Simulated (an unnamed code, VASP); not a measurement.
## MoPd: VASP beside the unnamed code

INCAR

```
SYSTEM = MoPd
  PREC = Accurate
  ENCUT = 520
  EDIFF = 1E-6
  ISMEAR = -1
  SIGMA = 0.15
  LREAL = .FALSE.
  LASPH = .TRUE.
  NELM = 60
  ALGO = Normal
  ISIF = 2
  LWAVE = .FALSE.
  LCHARG = .FALSE.
  NBANDS = 19
```

KPOINTS

```
Automatic mesh
0
G
  8 8 4
  0 0 0
```

Contents of POSCAR:

```
MoPd
1.0
    2.7939000000      0.0000000000      0.0000000000
   -1.3969500000      2.4195800000      0.0000000000
    0.0000000000      0.0000000000      4.5663700000
Mo Pd
1 1
Direct
    0.6702284523      0.3289700000      0.5247000000
    0.3378300000      0.6529100000      0.0016800000
```

Input for the unnamed code:

```yaml
crystal:
  lattice:
    - [2.7939, 0.0, 0.0]
    - [-1.39695, 2.41958, 0.0]
    - [0.0, 0.0, 4.56637]
  atoms:
    - { symbol: Mo, position: [0.6702284523426035, 0.32897, 0.5247] }
    - { symbol: Pd, position: [0.33783, 0.65291, 0.00168] }
basis:
  ecutwfc: 540.0
  xc_grid: 2
kpoints:
  mp_grid:
    grid: [8, 8, 4]
hamiltonian:
  xc: lda
scf:
  convergence:
    dr2_threshold: 1.0e-09
  occupations:
    method: fermi_dirac
    width: 0.15
output:
  forces: true
  stress: true
```

Alike in both runs: task single point; functional LDA; k mesh 8 × 8 × 4; occupations fermi-dirac, width 0.15 eV; no spin polarisation.

```csv
,VASP,unnamed code
version,VASP 6.6.1,unnamed code
potentials or method,"VASP PAW LDA potentials, release 64 (Mo_sv, Pd), cutoff 520 eV","plane waves, PAW"
valence electrons in the cell,24,32
```

|  | VASP | unnamed code | unnamed code less VASP |
| --- | --- | --- | --- |
| pressure (GPa) | -12.9 | -13.6 | -0.65 |
| traceless stress, the component that is largest in VASP (GPa) | 2.95 | 2.86 | -0.092 |
| rms of the force components (eV/Å) | 0.411 | 0.403 | -0.0078 |

LDA's correlation is that of Perdew and Zunger in VASP and of Perdew and Wang (1992) in the unnamed code. Atom by atom the forces differ by 0.008 eV/Å (rms over components). VASP's potentials hold 24 valence electrons a cell and the unnamed code's 32, so a difference there can come from the potentials and not from the codes. The unnamed code's warnings: stress scf threshold loose.
